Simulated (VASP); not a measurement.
# K (P-1) in VASP: single point with PBEsol

Aim: the single point of K with PBEsol.

All numbers are computed with VASP 6.6.1; they aren't measurements. Logs are shortened: lines on timing, memory, paths and dates and some standing lists are left out, and cuts for length are marked.

## 1. The cell of the first run

The typed cell holds 2 atoms: a = 4.617 Å, b = 4.618 Å, c = 7.529 Å, α = 89.57°, β = 90.24°, γ = 116.70°.

## 2. Single point, PBEsol

Contents of INCAR:

```
SYSTEM = K
ALGO = Fast ; EDIFF = 1E-6
ENCUT = 520 ; GGA = PS
ISIF = 2 ; ISMEAR = 0
LASPH = .TRUE. ; LCHARG = .FALSE.
LREAL = .FALSE. ; LWAVE = .FALSE.
NBANDS = 16 ; NELM = 100
PREC = Accurate ; SIGMA = 0.15
```

Contents of KPOINTS:

```
k-points
0
G
  8 8 6
  0 0 0
```

Contents of POSCAR:

```
K
1.0
    2.4215796684     -3.9309987367     -0.0110169834
    2.4241460239      3.9299710315      0.0168953595
    0.0142976273      0.0252021200      7.5289566385
K
2
Direct
    0.6825801337      0.3151587716      0.2502202454
    0.3174198663      0.6848412284      0.7497797546
```

Potentials or basis: VASP PAW PBE potentials, release 64 (K_sv).

Command:

```
cat potpaw_PBE.64/K_sv/POTCAR > POTCAR
mpirun -np 1 vasp_std > vasp.out
```

OUTCAR:

```text
SYSTEM = K
   EDIFF = 1E-6
   ENCUT = 520
   GGA = PS
   ISIF = 2
   ISMEAR = 0
   LASPH = .TRUE.
   LREAL = .FALSE.
   NELM = 100
   PREC = Accurate

 ion  position               nearest neighbor table
   1  0.683  0.315  0.250-
   2  0.317  0.685  0.750-

  LATTYP: Found a triclinic cell.
 ALAT       =     4.6175146677
 B/A-ratio  =     1.0494237085
 C/A-ratio  =     1.6305335091
 COS(alpha) =     0.0031113885
 COS(beta)  =     0.0075048217
 COS(gamma) =     0.5248128851

  Lattice vectors:

 A1 = (  -2.4241460239,  -3.9299710315,  -0.0168953595)
 A2 = (  -4.8457256923,   0.0010277052,  -0.0058783761)
 A3 = (  -0.0142976273,  -0.0252021200,  -7.5289566385)

Analysis of symmetry for initial positions (statically):
=====================================================================
 Subroutine PRICEL returns:
 Original cell was already a primitive cell.

 Routine SETGRP: Setting up the symmetry group for a
 triclinic supercell.

 Subroutine GETGRP returns: Found  2 space group operations
 (whereof  2 operations were pure point group operations)
 out of a pool of  2 trial point group operations.

The static configuration has the point symmetry S_2 .

Analysis of symmetry for dynamics (positions and initial velocities):
=====================================================================
 Subroutine PRICEL returns:
 Original cell was already a primitive cell.

 Routine SETGRP: Setting up the symmetry group for a
 triclinic supercell.

 Subroutine GETGRP returns: Found  2 space group operations
 (whereof  2 operations were pure point group operations)
 out of a pool of  2 trial point group operations.

The dynamic configuration has the point symmetry S_2 .

 Subroutine INISYM returns: Found  2 space group operations
 (whereof  2 operations are pure point group operations),
 and found     1 'primitive' translations

----------------------------------------------------------------------------------------

                                     Primitive cell

  volume of cell :     143.3949

  direct lattice vectors                    reciprocal lattice vectors
[... 81 lines left out ...]
   ISPIN  =      1    spin polarized calculation?
   LNONCOLLINEAR =      F non collinear calculations
   LSORBIT =      F    spin-orbit coupling
   LASPH  =      T    aspherical Exc in radial PAW
   ENCUT  =  520.0 eV  38.22 Ry    6.18 a.u.   8.58  8.59 14.00*2*pi/ulx,y,z
   NELM   =    100;   NELMIN=  2; NELMDL= -5     # of ELM steps
   EDIFF  = 0.1E-05   stopping-criterion for ELM
   LREAL  =      F    real-space projection
   EDIFFG = 0.1E-04   stopping-criterion for IOM
   NSW    =      0    number of steps for IOM
   IBRION =     -1    ionic relax: 0-MD 1-quasi-New 2-CG
   NFREE  =      0    steps in history (QN), initial steepest desc. (CG)
   ISIF   =      2    stress and relaxation
   ISYM   =      2    0-nonsym 1-usesym 2-fastsym
   POTIM  = 0.5000    time-step for ionic-motion
   TEBEG  =    0.0;   TEEND  =   0.0 temperature during run
   PSTRESS=    0.0 pullay stress
   NELECT =      18.0000    total number of electrons
   NUPDOWN=      -1.0000    fix difference up-down
   EMIN   =  10.00;   EMAX   =-10.00  energy-range for DOS
   EFERMI =   0.00;   METHOD = LEGACY
   ISMEAR =     0;   SIGMA  =   0.15  broadening in eV -4-tet -1-fermi 0-gaus
   EFERMI_NEDOS =   21; number of points for ismear=-14 and -15
   IALGO  =     68    algorithm
   IMIX   =      4    mixing-type and parameters
     AMIX     =   0.40;   BMIX     =  1.00
     AMIX_MAG =   1.60;   BMIX_MAG =  1.00
  volume/ion in A,a.u.               =      71.70       483.84
  Fermi-wavevector in a.u.,A,eV,Ry     =   0.819699  1.549007  9.141845  0.671907
  Thomas-Fermi vector in A             =   1.930550
   LORBIT       =      0    0 simple, 1 ext, 2 COOP (PROOUT), +10 PAW based schemes
   GGA     = PS    functional components
   LHFCALC =     F    Hartree Fock is set to
   AEXX    =    0.0000 exact exchange contribution
   IVDW    =     0    specifies the selected vdW correction
   LEPSILON=     F    determine dielectric tensor
   LRPA    =     F    only Hartree local field effects (RPA)
 non-spin polarized calculation
 RMM-DIIS sequential band-by-band and
 Gauss-broadening in eV      SIGMA  =   0.15
  energy-cutoff  :      520.00
  volume of cell :      143.39
 maximum number of plane-waves:      3884
 NGX is ok and might be reduce to    36
   NGX = 17   NGY = 17   NGZ = 27

 number of electron      18.0000000 magnetization

 Free energy of the ion-electron system (eV)
  ---------------------------------------------------
  ext. energy  EPLUGINS =         0.00000000
  ---------------------------------------------------
  free energy    TOTEN  =        -2.27327615 eV

  energy without entropy =       -2.25554056  energy(sigma->0) =       -2.26440836

 E-fermi :  -0.1172     XC(G=0):  -5.7596

 val. band max:       -0.1335395797   @ k =   0.2500   0.5000   0.3333
 cond. band min:      -0.1014415655   @ k =  -0.1250  -0.2500   0.3333
 fundamental gap:      0.0320980142
 Fermi energy:        -0.1171826323

 k-point     1 :       0.0000    0.0000    0.0000
  band No.  band energies     occupation
      1     -32.0851      2.00000
      2     -32.0804      2.00000
      3     -15.6705      2.00000
      4     -15.6096      2.00000
      5     -15.6008      2.00000
      6     -15.5942      2.00000
[... 433 lines left out ...]
      3     -15.6500      2.00000
      4     -15.6402      2.00000
      5     -15.6324      2.00000
      6     -15.6278      2.00000
[... 8 lines left out ...]
     15       3.0217      0.00000
     16       3.7765      0.00000

 [... further k-points ...]

------------------------ aborting loop because EDIFF is reached ----------------------------------------

  FORCE on cell =-STRESS in cart. coord.  units (eV):
  Direction    XX          YY          ZZ          XY          YZ          ZX
  --------------------------------------------------------------------------------------
  -------------------------------------------------------------------------------------
  Total       -0.0622013      0.0054626     -0.0335271      0.0024239     -0.0050650     -0.0048113
  in kB       -0.6949864      0.0610347     -0.3746041      0.0270821     -0.0565921     -0.0537580
  external PRESSURE =      -0.3361853 kB  Pullay stress =       0.0000000 kB

 VOLUME and BASIS-vectors are now :
 -----------------------------------------------------------------------------
  energy-cutoff  :      520.00
  volume of cell :      143.39
      direct lattice vectors                 reciprocal lattice vectors
     2.421579668 -3.930998737 -0.011016983     0.206340403 -0.127278253  0.000034202
     2.424146024  3.929971032  0.016895359     0.206395396  0.127146289 -0.000817553
     0.014297627  0.025202120  7.528956639    -0.000161228 -0.000471567  0.132822413

 POSITION                                       TOTAL-FORCE (eV/Angst)
 -----------------------------------------------------------------------------------
      2.42049     -1.43835      1.88170         0.001184     -0.000088     -0.001514
      2.43953      1.46253      5.65313        -0.001184      0.000088      0.001514
 -----------------------------------------------------------------------------------
    total drift:                                0.000000     -0.000000     -0.000000

  FREE ENERGIE OF THE ION-ELECTRON SYSTEM (eV)
  ---------------------------------------------------
  free  energy   TOTEN  =        -2.2732761522 eV

  energy  without entropy=       -2.2555405594  energy(sigma->0) =       -2.26440836
```

OSZICAR:

```text
N       E                     dE             d eps       ncg     rms          rms(c)
DAV:   1     0.114651637451E+03    0.11465E+03   -0.76393E+03  6272   0.893E+02
DAV:   2     0.640261839827E+01   -0.10825E+03   -0.10559E+03  7680   0.263E+02
DAV:   3    -0.178615666031E+01   -0.81888E+01   -0.81582E+01 11640   0.526E+01
DAV:   4    -0.227110857298E+01   -0.48495E+00   -0.48482E+00  9064   0.908E+00
DAV:   5    -0.227791143420E+01   -0.68029E-02   -0.68025E-02 10288   0.942E-01    0.281E+00
RMM:   6    -0.227407503021E+01    0.38364E-02   -0.54232E-03  8136   0.485E-01    0.185E+00
RMM:   7    -0.227316455002E+01    0.91048E-03   -0.13338E-02  8913   0.638E-01    0.151E-01
RMM:   8    -0.227320362937E+01   -0.39079E-04   -0.22421E-03  9357   0.374E-01    0.479E-02
RMM:   9    -0.227325753210E+01   -0.53903E-04   -0.30792E-04  9949   0.830E-02    0.299E-02
RMM:  10    -0.227327260908E+01   -0.15077E-04   -0.54287E-05 10611   0.395E-02    0.336E-03
RMM:  11    -0.227327532565E+01   -0.27166E-05   -0.22145E-05 10368   0.189E-02    0.234E-03
RMM:  12    -0.227327615217E+01   -0.82652E-06   -0.64149E-06  8613   0.102E-02
   1 F= -.22732762E+01 E0= -.22644084E+01  d E =-.177356E-01
```

Wall time 6.4 min (1 thread of Oxide Virtual Turin-like, shared host); peak memory 0.47 GiB.

What came out:

```yaml
Free_energy: -2.2733 eV
Pressure: 0.0 GPa
Band_gap_on_the_k_mesh: zero (band 9 reaches 0.97 eV, above the bottom of band 10 at -1.56 eV)
```

Levels at points of the mesh, in eV from the Fermi level:
```
           k point  band 7  band 8  band 9  band 10  band 11  band 12
(0.00, 0.00, 0.00)  -15.48  -15.48   -2.19     0.37     0.62     3.78
(0.50, 0.00, 0.00)  -15.50  -15.48    0.05     0.17     1.68     2.02
(0.00, 0.50, 0.00)  -15.50  -15.48    0.05     0.16     1.68     2.03
(0.50, 0.50, 0.00)  -15.49  -15.49    0.22     0.39     1.64     1.89
(0.00, 0.00, 0.50)  -15.48  -15.48   -1.45    -1.44     2.84     2.85
(0.50, 0.00, 0.50)  -15.49  -15.49    0.56     0.56     0.81     0.81
(0.00, 0.50, 0.50)  -15.49  -15.49    0.55     0.57     0.80     0.83
(0.50, 0.50, 0.50)  -15.50  -15.50    0.73     0.75     0.98     1.01
```

Caveat: the cell differs from its parent crystal (all atoms moved at random, sigma 0.4 Å a component, cell strained at random, sigma 0.03, then relaxed in part); the PAW data sets were made with another functional, which shifts forces and pressure a little.
